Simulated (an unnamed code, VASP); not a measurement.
# Two plane-wave programs on NaI

```
Na I
1.0
     5.41649   -0.04062    0.00000
    -2.74343    4.71113    0.00000
     0.00000    0.00000    6.45915
Na I
2 2
Direct
  0.33511 0.66669 0.93750
  0.66489 0.33331 0.43750
  0.33597 0.66672 0.43750
  0.66403 0.33328 0.93750
```

Change from the starting cell: shear_xy strain -1.5%.

Alike in both runs: task single point; functional PBE; k mesh 6 × 6 × 4; occupations fermi-dirac, width 0.02 eV; no spin polarisation.

```csv
,VASP,unnamed code
version,VASP 6.6.1,unnamed code
potentials or method,"VASP PAW PBE potentials, release 64 (Na_pv, I)","plane waves, PAW"
plane-wave cutoff (eV),520,420
valence electrons in the cell,28,52
```

```csv
,VASP,unnamed code,unnamed code less VASP
gap on the k mesh at the Fermi level (eV),3.56,3.56,+0.004
pressure (GPa),0.4,0.4,-0.01
```

The functional is the same, so the differences come from potentials, cutoffs and numerics. VASP's potentials hold 28 valence electrons a cell and the unnamed code's 52, so a difference there can come from the potentials and not from the codes. The unnamed code's warnings: structure snapped to symmetry.

Spin-orbit coupling is off throughout.

How long it took:

- unnamed code: 7.6 s of wall time on 4 threads of an AMD EPYC (Zen 3), started by `dft run input.yaml --threads 4 --pin off --max-ram 4608MiB --backend cpu --events-out ev --progress --plain --runs-dir out`.

Each time is that of a single run on a shared host, so it is rough. A run may also have computed things that aren't shown. The unnamed code was a development build. These times show the scale of the cost.
